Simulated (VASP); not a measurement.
# Hf (Fm-3m) in VASP: further runs, part 2 of 2

VASP 6.6.1.

## (3) Relaxation of cell and atoms, BLYP

INCAR

```
PREC = Accurate
ENCUT = 600
EDIFF = 1E-7
ISMEAR = -1
SIGMA = 0.05
LREAL = F
LASPH = T
NELM = 80
ALGO = Normal
ISIF = 3
LWAVE = F
LCHARG = F
GGA = B5
ALDAX = 1.0
AGGAX = 1.0
AGGAC = 1.0
ALDAC = 0.0
IBRION = 2
NSW = 60
EDIFFG = -0.01
```

KPOINTS

```
regular mesh
0
Gamma
  10 10 10
```

POSCAR

```
Hf
1.0
    0.0000000000      2.2200000000      2.2200000000
    2.2200000000      0.0000000000      2.2200000000
    2.2200000000      2.2200000000      0.0000000000
Hf
1
Direct
    0.0000000000      0.0000000000      0.0000000000
```

Potentials or basis: VASP PAW PBE potentials, release 64 (Hf_pv).

Started as:

```console
> cat potpaw_PBE.64/Hf_pv/POTCAR > POTCAR
> mpirun -np 1 vasp_std > vasp.out
```

OUTCAR:

```text
PREC = Accurate
   ENCUT = 600
   EDIFF = 1E-7
   ISMEAR = -1
   LREAL = F
   LASPH = T
   NELM = 80
   ISIF = 3
   GGA = B5
   IBRION = 2
   NSW = 60
   EDIFFG = -0.01

 ion  position               nearest neighbor table
   1  0.000  0.000  0.000-

  LATTYP: Found a face centered cubic cell.
 ALAT       =     4.4400000000

  Lattice vectors:

 A1 = (   0.0000000000,   2.2200000000,   2.2200000000)
 A2 = (   2.2200000000,   0.0000000000,   2.2200000000)
 A3 = (   2.2200000000,   2.2200000000,   0.0000000000)

Analysis of symmetry for initial positions (statically):
=====================================================================
 Subroutine PRICEL returns:
 Original cell was already a primitive cell.

 Routine SETGRP: Setting up the symmetry group for a
 face centered cubic supercell.

 Subroutine GETGRP returns: Found 48 space group operations
 (whereof 48 operations were pure point group operations)
 out of a pool of 48 trial point group operations.

The static configuration has the point symmetry O_h .

Analysis of symmetry for dynamics (positions and initial velocities):
=====================================================================
 Subroutine PRICEL returns:
 Original cell was already a primitive cell.

 Routine SETGRP: Setting up the symmetry group for a
 face centered cubic supercell.

[... 219 lines left out ...]
--------------------------------------- Ionic step        3  -------------------------------------------

 number of electron      10.0000001 magnetization

 Free energy of the ion-electron system (eV)
  ---------------------------------------------------
  ext. energy  EPLUGINS =         0.00000000
  ---------------------------------------------------
  free energy    TOTEN  =        -8.55969450 eV

  energy without entropy =       -8.54869107  energy(sigma->0) =       -8.55419278

 E-fermi :   5.0558     XC(G=0): -10.5603

 val. band max:        5.0393483731   @ k =   0.3000   0.0000   0.0000
 cond. band min:       5.0626360067   @ k =  -0.2000   0.1000   0.0000
 fundamental gap:      0.0232876335
 Fermi energy:         5.0558381411

 k-point     1 :       0.0000    0.0000    0.0000
  band No.  band energies     occupation
      1     -25.0070      2.00000
      2     -25.0070      2.00000
      3     -25.0070      2.00000
      4      -1.9261      2.00000
      5       6.3196      0.00000
      6       6.3196      0.00000
      7       6.3196      0.00000
      8       8.9444      0.00000
      9       8.9444      0.00000
[... 265 lines left out ...]
 k-point    24 :       0.4000    0.3000    0.0000
  band No.  band energies     occupation
      1     -25.5718      2.00000
      2     -25.2361      2.00000
      3     -25.2124      2.00000
      4       1.9033      2.00000
      5       3.5865      2.00000
      6       5.8608      0.00000
      7       8.8961      0.00000
      8       9.8600      0.00000
      9      10.8048      0.00000

 [... further k-points ...]

------------------------ aborting loop because EDIFF is reached ----------------------------------------

  FORCE on cell =-STRESS in cart. coord.  units (eV):
  Direction    XX          YY          ZZ          XY          YZ          ZX
  --------------------------------------------------------------------------------------
  -------------------------------------------------------------------------------------
  Total       -0.0099336     -0.0099336     -0.0099336     -0.0000000      0.0000000     -0.0000000
  in kB       -0.6885553     -0.6885553     -0.6885553     -0.0000000      0.0000000     -0.0000000
  external PRESSURE =      -0.6885553 kB  Pullay stress =       0.0000000 kB
[... 16 lines left out ...]
  FREE ENERGIE OF THE ION-ELECTRON SYSTEM (eV)
  ---------------------------------------------------
  free  energy   TOTEN  =        -8.5596944979 eV

  energy  without entropy=       -8.5486910709  energy(sigma->0) =       -8.55419278

 reached required accuracy - stopping structural energy minimisation
```

OSZICAR:

```text
N       E                     dE             d eps       ncg     rms          rms(c)
DAV:   1     0.895263647367E+01    0.89526E+01   -0.65295E+03   862   0.116E+03
DAV:   2    -0.857738011434E+01   -0.17530E+02   -0.17114E+02  1341   0.138E+02
DAV:   3    -0.882434402368E+01   -0.24696E+00   -0.23962E+00   945   0.120E+01
DAV:   4    -0.882577865851E+01   -0.14346E-02   -0.14342E-02  1107   0.927E-01
[... 24 lines left out ...]
DAV:   4    -0.855981270379E+01    0.11658E-03   -0.11297E-03   921   0.371E-01    0.561E-01
DAV:   5    -0.855969324074E+01    0.11946E-03   -0.50218E-04   974   0.114E-01    0.493E-02
DAV:   6    -0.855969609713E+01   -0.28564E-05   -0.11289E-05   914   0.239E-02    0.176E-02
DAV:   7    -0.855969447460E+01    0.16225E-05   -0.47465E-07   892   0.570E-03    0.894E-04
DAV:   8    -0.855969449795E+01   -0.23344E-07   -0.16663E-08   434   0.116E-03
   3 F= -.85596945E+01 E0= -.85541928E+01  d E =-.219049E-01
```

CONTCAR:

```text
Hf
   1.00000000000000
     0.0000000000000000    2.2609109116484873    2.2609109116484873
     2.2609109116484873    0.0000000000000000    2.2609109116484873
     2.2609109116484873    2.2609109116484873    0.0000000000000000
  Hf
     1
Direct
     0.0000000000000000    0.0000000000000000    0.0000000000000000

  0.00000000E+00  0.00000000E+00  0.00000000E+00
```

Run time: 90 s. Hardware: 1 thread of Intel Xeon 8259CL, shared host; peak memory 0.17 GiB.

What came out:

| Quantity | Value |
| --- | --- |
| Free energy | -8.5597 eV |
| Relaxed volume | 23.11 Å³/atom |
| Relaxed cell | a = 3.197 Å, b = 3.197 Å, c = 3.197 Å, α = 60.00°, β = 60.00°, γ = 60.00° |
| Space group after relaxing (to 0.05 Å) | Fm-3m (No. 225) |
| Energy gained by relaxing | 21.9 meV/atom |
| Ionic steps | 3 |
| Pressure after relaxing | -0.1 GPa |
| Band gap on the k mesh | zero (band 5 reaches 6.32 eV, above the bottom of band 6 at 4.66 eV) |

The path:
| step | energy change (eV) | largest force (eV/Å) | pressure (GPa) | volume (Å³) |
| --- | --- | --- | --- | --- |
| 1 | 0.0000 | 0.0000 | 6.02 | 21.88 |
| 2 | 0.0053 | 0.0000 | -5.54 | 24.59 |
| 3 | -0.0219 | 0.0000 | -0.07 | 23.11 |

Final structure:
```cif
data_structure
_symmetry_space_group_name_H-M 'P 1'
_symmetry_Int_Tables_number 1
_cell_length_a 3.1974
_cell_length_b 3.1974
_cell_length_c 3.1974
_cell_angle_alpha 60.000
_cell_angle_beta 60.000
_cell_angle_gamma 60.000
_cell_volume 23.11
loop_
_atom_site_label
_atom_site_type_symbol
_atom_site_fract_x
_atom_site_fract_y
_atom_site_fract_z
_atom_site_occupancy
Hf1 Hf 0.00000 0.00000 0.00000 1
```

Caveat: the PAW data sets were made with another functional, which shifts forces and pressure a little; spin-orbit coupling is left out, which moves the levels of the heavy elements. Zero-point motion and thermal expansion aren't in these numbers.

## (4) Relaxation of cell and atoms, r2SCAN

POSCAR is that of step 3.

INCAR.step1

```
SYSTEM = Hf
ALGO = Normal
EDIFF = 1E-4
ENCUT = 600
GGA = PE
ISMEAR = -1
LASPH = .True.
LCHARG = .False.
LREAL = .False.
LWAVE = .True.
NELM = 80
PREC = Accurate
SIGMA = 0.05
```

INCAR.step2

```
SYSTEM = Hf
ALGO = Normal
EDIFF = 1E-7
EDIFFG = -0.01
ENCUT = 600
IBRION = 2
ISIF = 3
ISMEAR = -1
ISTART = 1
LASPH = .True.
LCHARG = .False.
LMIXTAU = .True.
LREAL = .False.
LWAVE = .False.
METAGGA = R2SCAN
NELM = 80
NSW = 60
PREC = Accurate
SIGMA = 0.05
```

KPOINTS

```
k-points
0
Gamma
  10 10 10
  0 0 0
```

Started as:

```console
> cat potpaw_PBE.64/Hf_pv/POTCAR > POTCAR
> cp INCAR.step1 INCAR
> mpirun -np 1 vasp_std > vasp.out
> cp INCAR.step2 INCAR
> mpirun -np 1 vasp_std > vasp.out
```

Wall time 4.7 min (1 thread of Intel Xeon 8259CL, shared host); peak memory 0.18 GiB.

The run converged. Its results:

- Free energy: -45.0700 eV
- Relaxed volume: 22.33 Å³/atom
- Relaxed cell: a = 3.161 Å, b = 3.161 Å, c = 3.161 Å, α = 60.00°, β = 60.00°, γ = 60.00°
- Space group after relaxing (to 0.05 Å): Fm-3m (No. 225)
- Energy gained by relaxing: 2.8 meV/atom
- Ionic steps: 3
- Pressure after relaxing: 0.0 GPa
- Band gap on the k mesh: zero (band 5 reaches 6.23 eV, above the bottom of band 6 at 4.25 eV)

Step by step:
```csv
step,energy change (eV),largest force (eV/Å),pressure (GPa),volume (Å³)
1,0.0000,0.0000,2.05,21.88
2,0.0000,0.0000,-1.98,22.78
3,-0.0028,0.0000,-0.01,22.33
```

Final structure:
```cif
data_structure
_symmetry_space_group_name_H-M 'P 1'
_symmetry_Int_Tables_number 1
_cell_length_a 3.1607
_cell_length_b 3.1607
_cell_length_c 3.1607
_cell_angle_alpha 60.000
_cell_angle_beta 60.000
_cell_angle_gamma 60.000
_cell_volume 22.33
loop_
_atom_site_label
_atom_site_type_symbol
_atom_site_fract_x
_atom_site_fract_y
_atom_site_fract_z
_atom_site_occupancy
Hf1 Hf 0.00000 0.00000 0.00000 1
```

Levels at points of the mesh, in eV from the Fermi level:
| k point | band 1 | band 2 | band 3 | band 4 | band 5 | band 6 | band 7 | band 8 | band 9 |
| --- | --- | --- | --- | --- | --- | --- | --- | --- | --- |
| (0.00, 0.00, 0.00) | -31.09 | -31.09 | -31.09 | -7.55 | 1.62 | 1.62 | 1.62 | 4.62 | 4.62 |
| (0.50, 0.00, 0.00) | -31.94 | -31.20 | -31.20 | -3.72 | 0.39 | 1.43 | 1.43 | 6.71 | 6.71 |
| (0.50, 0.50, 0.00) | -31.88 | -31.39 | -31.39 | -3.31 | -2.16 | 2.46 | 6.79 | 7.30 | 7.30 |

Caveat: the PAW data sets were made with another functional, which shifts forces and pressure a little; spin-orbit coupling is left out, which moves the levels of the heavy elements. Zero-point motion and thermal expansion aren't in these numbers.

## (5) Summary

| level | gap on the mesh (eV) | pressure (GPa) | relaxed volume (Å³/atom) |
| --- | --- | --- | --- |
| revPBE | none | 0.0 | 22.87 |
| BLYP | none | -0.1 | 23.11 |
| r2SCAN | none | 0.0 | 22.33 |

Alike in all rows: task relaxation of cell and atoms; potentials or basis VASP PAW PBE potentials, release 64 (Hf_pv); no spin polarisation; cell relaxed; k mesh 10 × 10 × 10; cutoff (eV) 600; smearing fermi-dirac 0.05 eV.

Caveats: the PAW data sets were made with another functional, which shifts forces and pressure a little; spin-orbit coupling is left out, which moves the levels of the heavy elements.

Absolute energies hang on the potentials; compare differences alone.
